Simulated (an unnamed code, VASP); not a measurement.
## Mo3H in VASP and in the unnamed code

The input INCAR:

```
SYSTEM = Mo3H
PREC = Accurate
ENCUT = 450
EDIFF = 1E-6
ISMEAR = 0
SIGMA = 0.1
LREAL = .FALSE.
LASPH = .TRUE.
NELM = 300
ALGO = Normal
ISIF = 2
LWAVE = .FALSE.
LCHARG = .FALSE.
ISPIN = 2
MAGMOM = 0 0 0 1
LORBIT = 11
LMAXMIX = 4
LDIPOL = .TRUE.
IDIPOL = 3
DIPOL = 0.5 0.5 0.348
GGA = PE
NBANDS = 34
GGA_COMPAT = .FALSE.
NELMDL = -8
AMIX = 0.1
BMIX = 1E-4
AMIX_MAG = 0.4
BMIX_MAG = 1E-4
KPAR = 4
```

Contents of KPOINTS:

```
Automatic mesh
0
G
  10 10 1
  0 0 0
```

File POSCAR:

```
Mo3H
1.0
    2.7370454666      0.0000000000      0.0000000000
   -0.9123484889      2.5805112132      0.0000000000
    0.0000000000      0.0000000000     21.3082440588
Mo H
3 1
Direct
    0.5000000000      0.5000000000      0.1877207708
    0.0000000000      0.0000000000      0.2888166433
    0.5000000000      0.5000000000      0.3899074948
    0.6666666667      0.6666666667      0.5264743556
```

Input for the unnamed code:

```yaml
crystal:
  lattice:
    - [2.7370454666, 0.0, 0.0]
    - [-0.9123484889, 2.5805112132, 0.0]
    - [0.0, 0.0, 21.3082440588]
  atoms:
    - { symbol: Mo, position: [0.5, 0.5, 0.1877207708] }
    - { symbol: Mo, position: [0.0, 0.0, 0.2888166433] }
    - { symbol: Mo, position: [0.5, 0.5, 0.3899074948] }
    - { symbol: H, position: [0.6666666667, 0.6666666667, 0.5264743556], spin: 1.0 }
basis:
  ecutwfc: 420
kpoints:
  mp_grid: { grid: [10, 10, 1] }
hamiltonian:
  xc: pbe
  pseudopotentials: { kind: paw, paw: { folder: soft_1 } }
scf:
  occupations: { method: gaussian, width: 0.1 }
output:
  forces: true
  eigenvalues: true
  populations: true
magnetization:
  spin_polarized: true
efield:
  axis: 3
  dipole_correction: true
  ramp_width: 0.04
```

Alike in both runs: task single point; functional PBE; k mesh 10 × 10 × 1; occupations gaussian, width 0.1 eV; collinear spin.

|  | VASP | unnamed code |
| --- | --- | --- |
| version | VASP 6.6.1 | unnamed code |
| potentials or method | VASP PAW PBE potentials, release 64 (Mo_sv, H) | scalar-relativistic, plane waves, PAW |
| plane-wave cutoff (eV) | 450 | 420 |
| valence electrons in the cell | 43 | 43 |

The unnamed code gave:

| Quantity | Value |
| --- | --- |
| gap on the k mesh at the Fermi level (eV) | none |
| rms of the force components (eV/Å) | 0.335 |
| net moment per atom (μB) | 0.18 |
| size of the moment on the site where the two differ most (μB) | 0.63 |

**Question.** What did VASP give for the same quantities?

**Answer.** gap on the k mesh at the Fermi level (eV): none; rms of the force components (eV/Å): 0.340; net moment per atom (μB): 0.18; size of the moment on the site where the two differ most (μB): 0.29.

Site moments also hang on the region over which each program counts them. Atom by atom the forces differ by 0.011 eV/Å (rms over components). A gap of «none» marks a metal or a gap that the smearing closes.

Run times:

- unnamed code: 54 s of wall time on 1 thread of an Arm Neoverse V1, started by `dft run input.yaml --threads 1 --pin off --max-ram 3072MiB --backend cpu --events-out ev --progress --plain --runs-dir out`.

Each time is that of a single run on a shared host, so it is rough. A time includes anything else that the run computed. The unnamed code was a development build. These times show the scale of the cost.
